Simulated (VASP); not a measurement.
KH2Cl3, 6 atoms in the cell. The structure is orthorhombic, space group Cmmm (No. 65). The conventional cell has a = 5.785 Å, b = 10.449 Å, c = 4.828 Å, α = 90.00°, β = 90.00°, γ = 90.00°. K (site symmetry mmm) has 10 Cl at 3.38 to 3.77 Å and 8 H at 3.84 Å within 4.4 Å. H (site symmetry 2/m) has 2 H at 2.89 Å and 6 Cl at 2.94 to 2.99 Å and 4 K at 3.84 Å within 3.9 Å. Cl (site symmetry mmm) has 4 Cl at 2.98 Å and 4 H at 2.99 Å and 4 K at 3.77 Å within 3.9 Å. Cl (site symmetry m2m) has 4 H at 2.94 Å and 5 Cl at 2.98 to 3.51 Å and 3 K at 3.38 to 3.47 Å within 3.9 Å. The cell was generated, and may not be a known phase.

- Program: VASP 6.6.1
- Task: relaxation of cell and atoms
- Functional: PBE
- Potentials or basis: VASP PAW PBE potentials, release 64 (K_sv, H, Cl)
- Cutoff: 500 eV
- k mesh: 3 × 3 × 3
- Occupations: gaussian, width 0.15 eV
- Spin: no spin polarisation
- Dipole correction: no
- Further INCAR settings: ALGO = Normal; EDIFF = 1e-07; IBRION = 2; EDIFFG = -0.08; NSW = 36; ISIF = 3

Potentials or basis: VASP PAW PBE potentials, release 64 (K_sv, H, Cl).

The run is started by

```bash
$ cat potpaw_PBE.64/K_sv/POTCAR potpaw_PBE.64/H/POTCAR potpaw_PBE.64/Cl/POTCAR > POTCAR
$ mpirun -np 1 vasp_std > vasp.out
```

Hardware: 1 thread of Intel Xeon 8481C, with other jobs on the host.

Q: Estimate the wall time of this run.

A: Wall time 10 min on 1 thread of Intel Xeon 8481C, with other jobs on the host, peak memory 0.3 GiB. Counts: scf iterations 261, k points 8, ion steps 19.
